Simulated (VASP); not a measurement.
# Ag: single point with RPBE

Ag, in a box:

```
Ag
1.0
    10.50000    0.00000    0.00000
     0.00000   11.00000    0.00000
     0.00000    0.00000   11.50000
Ag
1
Direct
  0.50000 0.50455 0.50000
```

```yaml
Program: VASP 6.6.1
Task: single point
Functional: RPBE
Potentials_or_basis: VASP PAW PBE potentials, release 64 (Ag)
Cutoff: 400 eV
k_mesh: 1 × 1 × 1
Occupations: gaussian, width 0.005 eV
Spin: collinear spin
Starting_moments: "[0.5] μB"
```

```
Gap between the frontier levels                       : 0.73 eV
Net moment                                            : 1.00 μB per cell
Site moments                                          : Ag +0.35 μB
Valence electrons inside the program's atomic spheres : Ag 9.71
```

Levels at points of the mesh, in eV from the valence-band top:
Spin up:
```tsv
k point	band 2	band 3	band 4	band 5	band 6	band 7	band 8	band 9	band 10	band 11
(0.00, 0.00, 0.00)	-2.81	-2.81	-2.81	-2.81	0.00	3.70	3.72	3.74	4.20	5.12
```
Spin down:
| k point | band 1 | band 2 | band 3 | band 4 | band 5 | band 6 | band 7 | band 8 | band 9 | band 10 |
| --- | --- | --- | --- | --- | --- | --- | --- | --- | --- | --- |
| (0.00, 0.00, 0.00) | -2.60 | -2.60 | -2.60 | -2.60 | -2.60 | 0.73 | 4.35 | 4.37 | 4.40 | 4.66 |

Run time: 3.2 min on 1 thread of Intel(R) Xeon(R) Processor (Emerald Rapids), with other jobs on the host, peak memory 1 GiB.
